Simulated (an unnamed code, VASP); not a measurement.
# TiAl: VASP beside the unnamed code

INCAR

```
SYSTEM = TiAl
ALGO = Fast ; EDIFF = 1E-6
ENCUT = 520 ; GGA = PS
ISIF = 2 ; ISMEAR = 0
LASPH = .TRUE. ; LCHARG = .TRUE.
LELF = .TRUE. ; LREAL = .FALSE.
LVHAR = .TRUE. ; LWAVE = .FALSE.
NBANDS = 14 ; NELM = 60
PREC = Accurate ; SIGMA = 0.15
```

KPOINTS

```
k-points
0
G
  18 18 10
  0 0 0
```

The input POSCAR:

```
TiAl
1.0
    2.8672622327      0.0000000000      0.0000000000
   -1.4336311163      2.4831219328      0.0000000000
    0.0000000000      0.0000000000      4.6780830000
Ti Al
1 1
Direct
   -0.0294810657      0.0805437693      0.0000000000
    0.3333333333      0.6666666667      0.5000000000
```

Input for the unnamed code:

```yaml
crystal:
  lattice:
    - [2.8672622327, 0.0, 0.0]
    - [-1.4336311163, 2.4831219328, 0.0]
    - [0.0, 0.0, 4.678083]
  atoms:
    - { symbol: Ti, position: [-0.0294810657, 0.0805437693, 0.0] }
    - { symbol: Al, position: [0.3333333333, 0.6666666667, 0.5] }
basis:
  ecutwfc: 420
kpoints:
  mp_grid: { grid: [18, 18, 10] }
hamiltonian:
  xc: pbesol
scf:
  occupations: { method: gaussian, width: 0.15 }
output:
  forces: true
  stress: true
  eigenvalues: true
```

Alike in both runs: task single point; functional PBEsol; k mesh 18 × 18 × 10; occupations gaussian, width 0.15 eV; no spin polarisation.

|  | VASP | unnamed code |
| --- | --- | --- |
| version | VASP 6.6.1 | unnamed code |
| potentials or method | VASP PAW PBE potentials, release 64 (Ti_sv, Al) | scalar-relativistic, plane waves, PAW |
| plane-wave cutoff (eV) | 520 | 420 |
| valence electrons in the cell | 15 | 15 |

|  | VASP | unnamed code | unnamed code less VASP |
| --- | --- | --- | --- |
| gap on the k mesh at the Fermi level (eV) | none | none | - |
| pressure (GPa) | -2.3 | -2.3 | +0.05 |
| traceless stress, the component that is largest in VASP (GPa) | 3.03 | 3.03 | -0.005 |
| rms of the force components (eV/Å) | 0.242 | 0.242 | -0.0001 |

VASP's potentials were made for PBE, not for PBEsol. Atom by atom the forces differ by 0.000 eV/Å (rms over components). A gap of «none» marks a metal or a gap that the smearing closes.

Time and hardware:

|  | VASP | unnamed code |
| --- | --- | --- |
| wall time | not given | 23 s |
| run on | 1 core | 1 thread |
| processor | Intel Xeon 8259CL | AMD EPYC 7R43 (Zen 3) |
| launch command | `mpirun -np 1 vasp_std > vasp.out` | `dft run input.yaml --threads 1 --pin off --max-ram 2560MiB --backend cpu --events-out ev --progress --plain --runs-dir out` |

Each run was timed once on a host shared with other jobs, which can slow it. A run may also have computed things that aren't shown. The unnamed code was a development build.
